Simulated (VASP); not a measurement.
Input of a VASP 6.6.1 run:

File POSCAR:

```
SnSe2
1.0
    3.9886010530      0.0000000000      0.0000000000
   -1.9943005265      3.4542298374      0.0000000000
    0.0000000000      0.0000000000     30.0650267632
Sn Se
1 2
Direct
    0.0000000000      0.0000000000      0.2993511388
    0.3333333333      0.6666666667      0.3499932602
    0.6666666667      0.3333333333      0.2487090174
```

The input INCAR.step1:

```
SYSTEM = SnSe2
ALGO = Normal
DIPOL = 0.5 0.5 0.299
EDIFF = 1E-5
ENCUT = 440
GGA = PE
GGA_COMPAT = .FALSE.
IDIPOL = 3
ISMEAR = -1
KPAR = 4
LASPH = .TRUE.
LCHARG = .FALSE.
LDIPOL = .TRUE.
LREAL = .FALSE.
LSORBIT = .TRUE.
LWAVE = .TRUE.
MAGMOM = 0 0 0 0 0 0 0 0 0
NBANDS = 39
NELM = 200
NELMDL = -8
PREC = Accurate
SIGMA = 0.02
```

Contents of INCAR.step2:

```
SYSTEM = SnSe2
ALGO = Normal
DIPOL = 0.5 0.5 0.299
EDIFF = 1E-6
ENCUT = 440
GGA_COMPAT = .FALSE.
IDIPOL = 3
ISIF = 2
ISMEAR = -1
ISTART = 1
KPAR = 4
LASPH = .TRUE.
LCHARG = .FALSE.
LDIPOL = .TRUE.
LMIXTAU = .TRUE.
LORBIT = 11
LORBMOM = .TRUE.
LREAL = .FALSE.
LSORBIT = .TRUE.
LWAVE = .FALSE.
MAGMOM = 0 0 0 0 0 0 0 0 0
METAGGA = R2SCAN
NBANDS = 39
NELM = 200
PREC = Accurate
SIGMA = 0.02
```

The input KPOINTS:

```
k-points
0
G
  12 12 1
  0 0 0
```

Potentials or basis: VASP PAW PBE potentials, release 64 (Sn_d, Se).

Launch:

```console
$ cat potpaw_PBE.64/Sn_d/POTCAR potpaw_PBE.64/Se/POTCAR > POTCAR
$ cp INCAR.step1 INCAR
$ mpirun -np 4 vasp_ncl > vasp.out
$ cp INCAR.step2 INCAR
$ mpirun -np 4 vasp_ncl > vasp.out
```

Question: Estimate the largest force.

Answer: 0.020 eV/Å.

Question: Predict the net moment.

Answer: 0.00 μB per cell.

Forces in eV/Å, atoms in the order of the input:
```
Sn   0.000  0.000  0.000
Se   0.000  0.000  0.020
Se   0.000  0.000 -0.020
```

Caveat: the cell differs from its parent crystal (strain +4.0%); the PAW data sets were made with another functional, which shifts forces and pressure a little.

Time and hardware: the r2SCAN single point with spin-orbit coupling behind this (3 atoms in its input) took 54 min of wall time on 4 MPI ranks of virtual AMD Turin. The host was shared with other jobs.
